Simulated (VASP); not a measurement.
A run of VASP 6.6.1 is set up as follows.

The input INCAR:

```
SYSTEM = As
ALGO     = Normal         ! electronic algorithm
EDIFF    = 1E-6           ! SCF threshold, eV
ENCUT    = 510            ! plane-wave cutoff, eV
GGA      = PE             ! functional
GGA_COMPAT= .FALSE.      
ISIF     = 2              ! what is computed and relaxed
ISMEAR   = 0              ! smearing method
LASPH    = .TRUE.         ! aspherical terms in the spheres
LCHARG   = .FALSE.        ! write CHGCAR
LREAL    = .FALSE.        ! projectors in reciprocal space
LWAVE    = .FALSE.        ! write WAVECAR
NBANDS   = 22             ! bands
NELM     = 120            ! most SCF steps
PREC     = Accurate       ! precision mode
SIGMA    = 0.1            ! smearing width, eV
```

Contents of KPOINTS:

```
k-points
0
G
  6 6 4
  0 0 0
```

POSCAR

```
As
1.0
    2.9655314921     -1.8820669047      0.0000000000
    2.9655314921      1.8820669047      0.0000000000
   -2.1570385810      0.0000000000      4.1143003431
As
2
Direct
    0.0640000000      0.0640000000      0.1530000000
    0.9360000000      0.9360000000      0.8470000000
```

Potentials or basis: VASP PAW PBE potentials, release 64 (As_d).

Run with:

```sh
$ cat potpaw_PBE.64/As_d/POTCAR > POTCAR
$ mpirun -np 1 vasp_std > vasp.out
```

**Question.** Predict the pressure.

**Answer.** 296.5 GPa.

**Question.** What does it give for the band gap on the k mesh?

**Answer.** Zero (bands 15 and 16 overlap by 1.50 eV).

**Question.** Estimate the largest force.

**Answer.** 200.815 eV/Å.

Stress tensor (GPa, compression positive):
```
 10.90   0.00  68.29
  0.00   3.68   0.00
 68.29   0.00 874.92
```

Caveat: the k points lie up to 0.38 Å⁻¹ apart, too coarse for converged energies and pressures of a metal; atoms lie so close that the PAW spheres overlap strongly, which falsifies energies and pressures; this functional lacks dispersion, which binds layers or chains, so the pressure and a relaxed spacing across them are unreliable; forces of over 1 eV/Å act on the atoms, so gaps and moduli don't describe the material at rest.

The PBE single point behind this (2 atoms in its input) took 41 s (wall time) on one MPI rank of Intel Xeon Platinum 8259CL (Skylake/Cascade Lake). The host was shared, so the time is rough.
